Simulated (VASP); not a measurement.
A run of VASP 6.6.1:

The input INCAR:

```
SYSTEM = Al3Si2I
PREC = Accurate ; ENCUT = 500
EDIFF = 1E-6 ; ISMEAR = 0
SIGMA = 0.15 ; LREAL = .False.
LASPH = .True. ; NELM = 120
ALGO = Normal ; ISIF = 2
LWAVE = .False. ; LCHARG = .False.
GGA = PE ; NBANDS = 21
GGA_COMPAT = .False.
```

File KPOINTS:

```
Automatic mesh
0
Gamma
  3 3 2
  0 0 0
```

POSCAR

```
Al3Si2I
1.0
    4.9689564010      0.0000000000      0.0000000000
   -2.4844782005      4.3032424735      0.0000000000
    0.0000000000      0.0000000000     11.3589037983
Al Si I
3 2 1
Direct
    0.0000000000      0.0000000000      0.0000000000
    0.0000000000      0.0000000000      0.2468166988
    0.0000000000      0.0000000000      0.7531833012
    0.3333333333      0.6666666667      0.5000000000
    0.6666666667      0.3333333333      0.5000000000
    0.0000000000      0.0000000000      0.5000000000
```

Potentials or basis: VASP PAW PBE potentials, release 64 (Al, Si, I).

Run with:

```bash
$ cat potpaw_PBE.64/Al/POTCAR potpaw_PBE.64/Si/POTCAR potpaw_PBE.64/I/POTCAR > POTCAR
$ mpirun -np 1 vasp_std > vasp.out
```

Hardware: 1 thread of Intel(R) Xeon(R) Processor (Emerald Rapids) (shared host).

Q: Estimate the wall time of this run.

A: Run time: 26 s on 1 thread of Intel(R) Xeon(R) Processor (Emerald Rapids), with other jobs on the host, peak memory 0.33 GiB. Counts: scf iterations 14, k points 6.
